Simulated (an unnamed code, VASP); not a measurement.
**Two plane-wave programs on W**

```xyz
5
Lattice="2.8270 0.0000 0.0000 -1.4135 2.4483 0.0000 0.0000 0.0000 16.2330" Properties=species:S:1:pos:R:3 pbc="T T T"
W     1.4135    0.8161    3.5000
W     0.0000    1.6322    5.8082
W     0.0000    0.0000    8.1165
W     1.4135    0.8161   10.4247
W     0.0000    1.6322   12.7330
```

Alike in both runs: task single point; functional PBEsol; k mesh 12 × 12 × 1; occupations gaussian, width 0.1 eV; no spin polarisation.

|  | VASP | unnamed code |
| --- | --- | --- |
| version | VASP 6.6.1 | unnamed code |
| potentials or method | VASP PAW PBE potentials, release 64 (W_sv) | scalar-relativistic, plane waves, PAW |
| plane-wave cutoff (eV) | 520 | 420 |
| valence electrons in the cell | 70 | 70 |

VASP gave:

| Quantity | Value |
| --- | --- |
| gap on the k mesh at the Fermi level (eV) | none |
| rms of the force components (eV/Å) | 0.121 |

Task: Estimate the unnamed code's values.

Result: gap on the k mesh at the Fermi level (eV): none; rms of the force components (eV/Å): 0.115.

VASP's potentials were made for PBE, not for PBEsol. Atom by atom the forces differ by 0.011 eV/Å (rms over components). A gap of «none» marks a metal or a gap that the smearing closes. The unnamed code's warnings: vacuum density over bound.

Spin-orbit coupling is off throughout.

Run times:

|  | VASP | unnamed code |
| --- | --- | --- |
| wall time | not given | 8.6 s |
| run on | 1 core | 1 thread |
| processor | AMD EPYC 9R45 (Zen 5) | Intel Xeon Platinum 8259CL (Skylake/Cascade Lake) |
| launch command | `mpirun -np 1 vasp_std > vasp.out` | `dft run input.yaml --threads 1 --pin off --max-ram 2560MiB --backend cpu --events-out ev --progress --plain --runs-dir out` |

Each run was timed once on a host shared with other jobs, which can slow it. A run may also have computed things that aren't shown. The unnamed code was a development build.
